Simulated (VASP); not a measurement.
# Ta3AlN4 (P4/mmm) in VASP: notebook, part 2 of 2

VASP 6.6.1. The steps go on from the part before.

### 3 Relaxation of cell and atoms, PBE

This run uses another cell than the first one, of 10.38 Å³/atom.

Contents of INCAR:

```
PREC     = Accurate       # precision mode
ENCUT    = 600            # plane-wave cutoff, eV
EDIFF    = 1E-7           # SCF threshold, eV
ISMEAR   = 0              # smearing method
SIGMA    = 0.1            # smearing width, eV
LREAL    = False          # projectors in reciprocal space
LASPH    = True           # aspherical terms in the spheres
NELM     = 60             # most SCF steps
ALGO     = Normal         # electronic algorithm
ISIF     = 3              # what is computed and relaxed
LWAVE    = False          # write WAVECAR
LCHARG   = False          # write CHGCAR
GGA      = PE             # functional
IBRION   = 2              # ionic algorithm
NSW      = 100            # ionic steps
EDIFFG   = -0.01          # ionic threshold
```

Contents of KPOINTS:

```
regular mesh
0
Gamma
  12 12 4
```

Contents of POSCAR:

```
Ta3AlN4
1.0
    3.0825520390      0.0000000000      0.0000000000
    0.0000000000      3.0825520390      0.0000000000
    0.0000000000      0.0000000000      8.7366198750
Ta Al N
3 1 4
Direct
    0.0000000000      0.0000000000      0.7566319578
    0.5000000000      0.5000000000      0.0000000000
    0.0000000000      0.0000000000      0.2433680422
    0.5000000000      0.5000000000      0.5000000000
    0.0000000000      0.0000000000      0.0000000000
    0.5000000000      0.5000000000      0.2726315620
    0.0000000000      0.0000000000      0.5000000000
    0.5000000000      0.5000000000      0.7273684380
```

Potentials or basis: VASP PAW PBE potentials, release 64 (Ta_pv, Al, N).

Started as:

```bash
cat potpaw_PBE.64/Ta_pv/POTCAR potpaw_PBE.64/Al/POTCAR potpaw_PBE.64/N/POTCAR > POTCAR
mpirun -np 1 vasp_std > vasp.out
```

OUTCAR:

```text
PREC = Accurate
   ENCUT = 600
   EDIFF = 1E-7
   ISMEAR = 0
   LREAL = False
   LASPH = True
   NELM = 60
   ISIF = 3
   GGA = PE
   IBRION = 2
   NSW = 100
   EDIFFG = -0.01

 ion  position               nearest neighbor table
   1  0.000  0.000  0.757-   5 2.13   8 2.19   8 2.19   8 2.19   8 2.19   7 2.24   2 3.04   2 3.04
                             2 3.04   2 3.04   4 3.13   4 3.13   4 3.13   4 3.13
   2  0.500  0.500  0.000-   5 2.18   5 2.18   5 2.18   5 2.18   8 2.38   6 2.38   3 3.04   3 3.04
                             1 3.04   3 3.04   1 3.04   1 3.04   3 3.04   1 3.04
   3  0.000  0.000  0.243-   5 2.13   6 2.19   6 2.19   6 2.19   6 2.19   7 2.24   2 3.04   2 3.04
                             2 3.04   2 3.04   4 3.13   4 3.13   4 3.13   4 3.13
   4  0.500  0.500  0.500-   6 1.99   8 1.99   7 2.18   7 2.18   7 2.18   7 2.18   3 3.13   3 3.13
                             1 3.13   3 3.13   1 3.13   1 3.13   3 3.13   1 3.13
   5  0.000  0.000  0.000-   1 2.13   3 2.13   2 2.18   2 2.18   2 2.18   2 2.18
   6  0.500  0.500  0.273-   4 1.99   3 2.19   3 2.19   3 2.19   3 2.19   2 2.38
   7  0.000  0.000  0.500-   4 2.18   4 2.18   4 2.18   4 2.18   1 2.24   3 2.24
   8  0.500  0.500  0.727-   4 1.99   1 2.19   1 2.19   1 2.19   1 2.19   2 2.38

  LATTYP: Found a simple tetragonal cell.
 ALAT       =     3.0825520390
 C/A-ratio  =     2.8342165078

  Lattice vectors:

 A1 = (   3.0825520390,   0.0000000000,   0.0000000000)
 A2 = (   0.0000000000,   3.0825520390,   0.0000000000)
 A3 = (   0.0000000000,   0.0000000000,   8.7366198750)

Analysis of symmetry for initial positions (statically):
=====================================================================
 Subroutine PRICEL returns:
 Original cell was already a primitive cell.

 Routine SETGRP: Setting up the symmetry group for a
 simple tetragonal supercell.

 Subroutine GETGRP returns: Found 16 space group operations
 (whereof 16 operations were pure point group operations)
 out of a pool of 16 trial point group operations.

The static configuration has the point symmetry D_4h.

Analysis of symmetry for dynamics (positions and initial velocities):
=====================================================================
 Subroutine PRICEL returns:
 Original cell was already a primitive cell.

 Routine SETGRP: Setting up the symmetry group for a
 simple tetragonal supercell.

 Subroutine GETGRP returns: Found 16 space group operations
 (whereof 16 operations were pure point group operations)
 out of a pool of 16 trial point group operations.

The dynamic configuration has the point symmetry D_4h.

 Subroutine INISYM returns: Found 16 space group operations
 (whereof 16 operations are pure point group operations),
 and found     1 'primitive' translations

----------------------------------------------------------------------------------------

                                     Primitive cell

  volume of cell :      83.0165

  direct lattice vectors                    reciprocal lattice vectors
     3.082552039  0.000000000  0.000000000     0.324406527  0.000000000  0.000000000
     0.000000000  3.082552039  0.000000000     0.000000000  0.324406527  0.000000000
     0.000000000  0.000000000  8.736619875     0.000000000  0.000000000  0.114460743

  length of vectors
     3.082552039  3.082552039  8.736619875     0.324406527  0.324406527  0.114460743

  position of ions in fractional coordinates (direct lattice)
     0.000000000  0.000000000  0.756631958
     0.500000000  0.500000000  0.000000000
     0.000000000  0.000000000  0.243368042
     0.500000000  0.500000000  0.500000000
     0.000000000  0.000000000  0.000000000
     0.500000000  0.500000000  0.272631562
     0.000000000  0.000000000  0.500000000
[... 74 lines left out ...]
 SYSTEM =  unknown system
   PREC   = accura    normal or accurate (medium, high low for compatibility)
   ISTART =      0    job   : 0-new  1-cont  2-samecut
   ICHARG =      2    charge: 1-file 2-atom 10-const
   ISPIN  =      1    spin polarized calculation?
   LNONCOLLINEAR =      F non collinear calculations
   LSORBIT =      F    spin-orbit coupling
   LASPH  =      T    aspherical Exc in radial PAW
   ENCUT  =  600.0 eV  44.10 Ry    6.64 a.u.   6.16  6.16 17.45*2*pi/ulx,y,z
   NELM   =     60;   NELMIN=  2; NELMDL= -5     # of ELM steps
   EDIFF  = 0.1E-06   stopping-criterion for ELM
   LREAL  =      F    real-space projection
   EDIFFG = -.1E-01   stopping-criterion for IOM
   NSW    =    100    number of steps for IOM
   IBRION =      2    ionic relax: 0-MD 1-quasi-New 2-CG
   NFREE  =      1    steps in history (QN), initial steepest desc. (CG)
   ISIF   =      3    stress and relaxation
   ISYM   =      2    0-nonsym 1-usesym 2-fastsym
   POTIM  = 0.5000    time-step for ionic-motion
   TEBEG  =    0.0;   TEEND  =   0.0 temperature during run
   PSTRESS=    0.0 pullay stress
   NELECT =      56.0000    total number of electrons
   NUPDOWN=      -1.0000    fix difference up-down
   EMIN   =  10.00;   EMAX   =-10.00  energy-range for DOS
   EFERMI =   0.00;   METHOD = LEGACY
   ISMEAR =     0;   SIGMA  =   0.10  broadening in eV -4-tet -1-fermi 0-gaus
   EFERMI_NEDOS =   21; number of points for ismear=-14 and -15
   IALGO  =     38    algorithm
   IMIX   =      4    mixing-type and parameters
     AMIX     =   0.40;   BMIX     =  1.00
     AMIX_MAG =   1.60;   BMIX_MAG =  1.00
  volume/ion in A,a.u.               =      10.38        70.03
  Fermi-wavevector in a.u.,A,eV,Ry     =   1.435763  2.713199 28.047258  2.061415
  Thomas-Fermi vector in A             =   2.555026
   LORBIT       =      0    0 simple, 1 ext, 2 COOP (PROOUT), +10 PAW based schemes
   GGA     = PE    functional components
   LHFCALC =     F    Hartree Fock is set to
   AEXX    =    0.0000 exact exchange contribution
   IVDW    =     0    specifies the selected vdW correction
   LEPSILON=     F    determine dielectric tensor
   LRPA    =     F    only Hartree local field effects (RPA)
 conjugate gradient relaxation of ions
 non-spin polarized calculation
 Gauss-broadening in eV      SIGMA  =   0.10
  energy-cutoff  :      600.00
  volume of cell :       83.02
 maximum number of plane-waves:      2800
 NGX is ok and might be reduce to    28

--------------------------------------- Ionic step        1  -------------------------------------------

 number of electron      56.0000003 magnetization

 Free energy of the ion-electron system (eV)
  ---------------------------------------------------
  ext. energy  EPLUGINS =         0.00000000
  ---------------------------------------------------
  free energy    TOTEN  =       -79.43203274 eV

  energy without entropy =      -79.41158069  energy(sigma->0) =      -79.42180671

------------------------ aborting loop because EDIFF is reached ----------------------------------------

  FORCE on cell =-STRESS in cart. coord.  units (eV):
  Direction    XX          YY          ZZ          XY          YZ          ZX
  --------------------------------------------------------------------------------------
  -------------------------------------------------------------------------------------
  Total        0.0860320      0.0860320      0.6152614      0.0000000     -0.0000000      0.0000000
  in kB        1.6603764      1.6603764     11.8742435      0.0000000     -0.0000000      0.0000000
  external PRESSURE =       5.0649988 kB  Pullay stress =       0.0000000 kB
[... 239 lines left out ...]
--------------------------------------- Ionic step        7  -------------------------------------------

 number of electron      56.0000005 magnetization

 Free energy of the ion-electron system (eV)
  ---------------------------------------------------
  ext. energy  EPLUGINS =         0.00000000
  ---------------------------------------------------
  free energy    TOTEN  =       -79.43828880 eV

  energy without entropy =      -79.41963482  energy(sigma->0) =      -79.42896181

 E-fermi :   9.7208     XC(G=0): -13.0020

 val. band max:        9.7100348620   @ k =   0.4167   0.2500   0.2500
 cond. band min:       9.7347413933   @ k =   0.2500   0.2500   0.0000
 fundamental gap:      0.0247065314
 Fermi energy:         9.7208034143

 k-point     1 :       0.0000    0.0000    0.0000
  band No.  band energies     occupation
      1     -26.5735      2.00000
      2     -26.3360      2.00000
      3     -26.1842      2.00000
      4     -26.1842      2.00000
      5     -26.0656      2.00000
      6     -26.0656      2.00000
[... 853 lines left out ...]
     32      12.2057      0.00000
     33      12.4854      0.00000

 [... further k-points ...]

------------------------ aborting loop because EDIFF is reached ----------------------------------------

  FORCE on cell =-STRESS in cart. coord.  units (eV):
  Direction    XX          YY          ZZ          XY          YZ          ZX
  --------------------------------------------------------------------------------------
  -------------------------------------------------------------------------------------
  Total       -0.0088082     -0.0088082      0.0350739      0.0000000     -0.0000000      0.0000000
  in kB       -0.1697896     -0.1697896      0.6760975      0.0000000     -0.0000000      0.0000000
  external PRESSURE =       0.1121727 kB  Pullay stress =       0.0000000 kB
[... 23 lines left out ...]
  FREE ENERGIE OF THE ION-ELECTRON SYSTEM (eV)
  ---------------------------------------------------
  free  energy   TOTEN  =       -79.4382887988 eV

  energy  without entropy=      -79.4196348153  energy(sigma->0) =      -79.42896181

 reached required accuracy - stopping structural energy minimisation
```

Wall time 23 min (1 thread of Intel Xeon Platinum 8259CL at 2.50GHz (Skylake/Cascade Lake), shared host); peak memory 0.4 GiB.

What came out:

```yaml
Free_energy: -79.4383 eV
Relaxed_volume: 10.39 Å³/atom
Relaxed_cell: a = 3.083 Å, b = 3.083 Å, c = 8.746 Å, α = 90.00°, β = 90.00°, γ = 90.00°
Space_group_after_relaxing_to_0.1_Å: P4/mmm (No. 123)
Energy_gained_by_relaxing: 0.8 meV/atom
Ionic_steps: 7
Pressure_after_relaxing: 0.0 GPa
Largest_force_after_relaxing: 0.010 eV/Å
Band_gap_on_the_k_mesh: zero (bands 28 and 29 overlap by 2.87 eV)
```

Forces in eV/Å, atoms in the order of the input:
```
Ta   0.000  0.000  0.010
Ta   0.000  0.000  0.000
Ta   0.000  0.000 -0.010
Al   0.000  0.000  0.000
N    0.000  0.000  0.000
N    0.000  0.000 -0.006
N    0.000  0.000  0.000
N    0.000  0.000  0.006
```

Step by step:
```tsv
step	energy change (eV)	largest force (eV/Å)	pressure (GPa)	volume (Å³)
1	0.0000	0.2639	0.51	83.02
2	-0.0048	0.0615	-1.07	83.41
3	-0.0054	0.0733	-0.70	83.32
4	-0.0054	0.0536	0.89	82.88
5	-0.0061	0.0294	0.09	83.09
6	-0.0063	0.0110	0.02	83.11
7	-0.0063	0.0097	0.01	83.12
```

Final structure:
```yaml
crystal:
  lattice:
    - [3.08274, 0.00000, 0.00000]
    - [0.00000, 3.08274, 0.00000]
    - [0.00000, 0.00000, 8.74605]
  atoms:
    - { symbol: Ta, position: [0.00000, 0.00000, 0.75539] }
    - { symbol: Ta, position: [0.50000, 0.50000, 0.00000] }
    - { symbol: Ta, position: [0.00000, 0.00000, 0.24461] }
    - { symbol: Al, position: [0.50000, 0.50000, 0.50000] }
    - { symbol: N, position: [0.00000, 0.00000, 0.00000] }
    - { symbol: N, position: [0.50000, 0.50000, 0.27110] }
    - { symbol: N, position: [0.00000, 0.00000, 0.50000] }
    - { symbol: N, position: [0.50000, 0.50000, 0.72890] }
```

Levels at points of the mesh, in eV from the Fermi level:
| k point | band 24 | band 25 | band 26 | band 27 | band 28 | band 29 | band 30 | band 31 | band 32 | band 33 |
| --- | --- | --- | --- | --- | --- | --- | --- | --- | --- | --- |
| (0.00, 0.00, 0.00) | -3.97 | -3.28 | -3.17 | -3.17 | -2.69 | -1.47 | -1.47 | 0.40 | 0.45 | 1.21 |
| (0.50, 0.00, 0.00) | -5.15 | -3.77 | 0.31 | 0.71 | 0.90 | 1.03 | 1.17 | 1.69 | 2.04 | 2.28 |
| (0.50, 0.50, 0.00) | -4.86 | -4.46 | -4.46 | -3.89 | 0.25 | 0.25 | 1.20 | 2.40 | 2.40 | 2.63 |
| (0.00, 0.00, 0.50) | -4.14 | -4.04 | -3.49 | -3.49 | -2.61 | -0.90 | -0.90 | 0.46 | 1.27 | 1.40 |
| (0.50, 0.00, 0.50) | -4.89 | -3.82 | 0.06 | 0.33 | 1.01 | 1.44 | 1.50 | 1.56 | 1.77 | 1.88 |
| (0.50, 0.50, 0.50) | -5.55 | -5.06 | -3.52 | -3.52 | -0.70 | -0.70 | 2.54 | 2.77 | 3.26 | 3.26 |

Caveat: spin-orbit coupling is left out, which moves the levels of the heavy elements.

The gap in the log of VASP goes by the Fermi energy; the results here count the filled bands.